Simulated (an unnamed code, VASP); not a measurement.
## PtS2 in VASP and in the unnamed code

Contents of INCAR:

```
SYSTEM = PtS2
  ALGO = Normal
  DIPOL = 0.5 0.5 0.500
  EDIFF = 1E-6
  ENCUT = 400
  GGA = PE
  GGA_COMPAT = .False.
  IDIPOL = 3
  ISIF = 2
  ISMEAR = 0
  IVDW = 12
  LASPH = .True.
  LCHARG = .True.
  LDIPOL = .True.
  LELF = .True.
  LREAL = .False.
  LVACPOTAV = .True.
  LVHAR = .True.
  LWAVE = .False.
  NBANDS = 18
  NELM = 120
  NELMDL = -8
  PREC = Accurate
  SIGMA = 0.1
```

KPOINTS

```
k-points
0
Gamma
  6 6 1
  0 0 0
```

File POSCAR:

```
PtS2
1.0
    3.2804505600      0.0000000000      0.0000000000
   -1.6402252800      2.8409535208      0.0000000000
    0.0000000000      0.0000000000     32.0000000000
Pt S
1 2
Direct
    0.0000000000      0.0000000000      0.5000000000
    0.3333333333      0.6666666667      0.5434742254
    0.6666666667      0.3333333333      0.4565257746
```

Input for the unnamed code:

```yaml
crystal:
  lattice:
    - [3.28045056, 0.0, 0.0]
    - [-1.64022528, 2.8409535208, 0.0]
    - [0.0, 0.0, 32.0]
  atoms:
    - { symbol: Pt, position: [0.0, 0.0, 0.5] }
    - { symbol: S, position: [0.3333333333, 0.6666666667, 0.5434742254] }
    - { symbol: S, position: [0.6666666667, 0.3333333333, 0.4565257746] }
  periodic: [true, true, false]
basis:
  ecutwfc: 420
kpoints:
  mp_grid: { grid: [6, 6, 1] }
hamiltonian:
  xc: pbe
  pseudopotentials: { kind: paw, paw: { folder: soft_1 } }
  dispersion: d3bj
scf:
  occupations: { method: gaussian, width: 0.1 }
output:
  forces: true
  stress: true
  eigenvalues: true
```

Alike in both runs: task single point; functional PBE; dispersion D3(BJ); k mesh 6 × 6 × 1; occupations gaussian, width 0.1 eV; no spin polarisation.

```csv
,VASP,unnamed code
version,VASP 6.6.1,unnamed code
potentials or method,"VASP PAW PBE potentials, release 64 (Pt, S), cutoff 400 eV","scalar-relativistic, plane waves, PAW"
valence electrons in the cell,22,30
```

|  | VASP | unnamed code | unnamed code less VASP |
| --- | --- | --- | --- |
| gap on the k mesh at the Fermi level (eV) | 1.57 | 1.57 | +0.002 |
| least direct gap on the mesh (eV) | 1.78 | 1.78 | -0.001 |
| rms of the force components (eV/Å) | 0.055 | 0.078 | +0.0233 |

Atom by atom the forces differ by 0.023 eV/Å (rms over components). VASP's potentials hold 22 valence electrons a cell and the unnamed code's 30, so a difference there can come from the potentials and not from the codes.

Spin-orbit coupling is off throughout.

How long it took:

|  | VASP | unnamed code |
| --- | --- | --- |
| wall time | not given | 2.7 s |
| run on | 1 core | 1 thread |
| processor | Intel Xeon Platinum 8488C (Sapphire Rapids) | Arm Neoverse V2 |
| launch command | `mpirun -np 1 vasp_std > vasp.out` | `dft run input.yaml --threads 1 --pin off --max-ram 3072MiB --backend cpu --events-out ev --progress --plain --runs-dir out` |

Each run was timed once on a shared host, so it is rough. A run may also have computed things that aren't shown. The unnamed code was a development build. These times show the scale of the cost.
